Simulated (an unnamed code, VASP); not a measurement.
# Na: VASP beside the unnamed code

The input INCAR:

```
SYSTEM = Na
PREC = Accurate
ENCUT = 520
EDIFF = 1E-6
ISMEAR = 0
SIGMA = 0.15
LREAL = .False.
LASPH = .True.
NELM = 100
ALGO = Fast
ISIF = 2
LWAVE = .False.
LCHARG = .True.
GGA = CA
LELF = .True.
LVHAR = .True.
NBANDS = 14
```

KPOINTS

```
regular mesh
0
Gamma
  15 15 8
  0 0 0
```

The input POSCAR:

```
Na
1.0
    3.6209798977      0.0000000000      0.0000000000
   -1.8104899489      3.1358605780      0.0000000000
    0.0000000000      0.0000000000      5.8981745703
Na
2
Direct
    0.2689032601      0.6666666667      0.1760788241
    0.7310967399      0.3333333333      0.8239211759
```

Input for the unnamed code:

```yaml
crystal:
  lattice:
    - [3.6209798977, 0.0, 0.0]
    - [-1.8104899489, 3.135860578, 0.0]
    - [0.0, 0.0, 5.8981745703]
  atoms:
    - { symbol: Na, position: [0.2689032601, 0.6666666667, 0.1760788241] }
    - { symbol: Na, position: [0.7310967399, 0.3333333333, 0.8239211759] }
basis:
  ecutwfc: 520.0
kpoints:
  mp_grid: { grid: [15, 15, 8] }
hamiltonian:
  xc: lda
  pseudopotentials: { kind: paw }
scf:
  occupations: { method: gaussian, width: 0.15 }
output:
  forces: true
  stress: true
  eigenvalues: true
```

Change from the starting cell: mode 4 frozen in at -0.233 Å and mode 6 at -0.436 Å (largest displacements).

Alike in both runs: task single point; functional LDA; k mesh 15 × 15 × 8; occupations gaussian, width 0.15 eV; no spin polarisation.

```csv
,VASP,unnamed code
version,VASP 6.6.1,unnamed code
potentials or method,"VASP PAW LDA potentials, release 64 (Na_pv)","scalar-relativistic, plane waves, PAW"
plane-wave cutoff (eV),520,520
valence electrons in the cell,14,18
```

|  | VASP | unnamed code | unnamed code less VASP |
| --- | --- | --- | --- |
| gap on the k mesh at the Fermi level (eV) | none | none | - |
| pressure (GPa) | 1.8 | 1.8 | -0.03 |
| traceless stress, the component that is largest in VASP (GPa) | 0.98 | 0.98 | -0.003 |
| rms of the force components (eV/Å) | 0.552 | 0.552 | -0.0005 |

LDA's correlation is that of Perdew and Zunger in VASP and of Perdew and Wang (1992) in the unnamed code. Atom by atom the forces differ by 0.001 eV/Å (rms over components). A gap of «none» marks a metal or a gap that the smearing closes. VASP's potentials hold 14 valence electrons a cell and the unnamed code's 18, so a difference there can come from the potentials and not from the codes.

How long it took:

- unnamed code: 73 s of wall time on 1 thread of an Arm Neoverse N1, started by `dft run input.yaml --threads 1 --pin off --max-ram 2048MiB --backend cpu --events-out ev --progress --plain --runs-dir out`.

Each time is that of a single run on a shared host, so it is rough. A run may also have computed things that aren't shown. The unnamed code was a development build. These times show the scale of the cost.
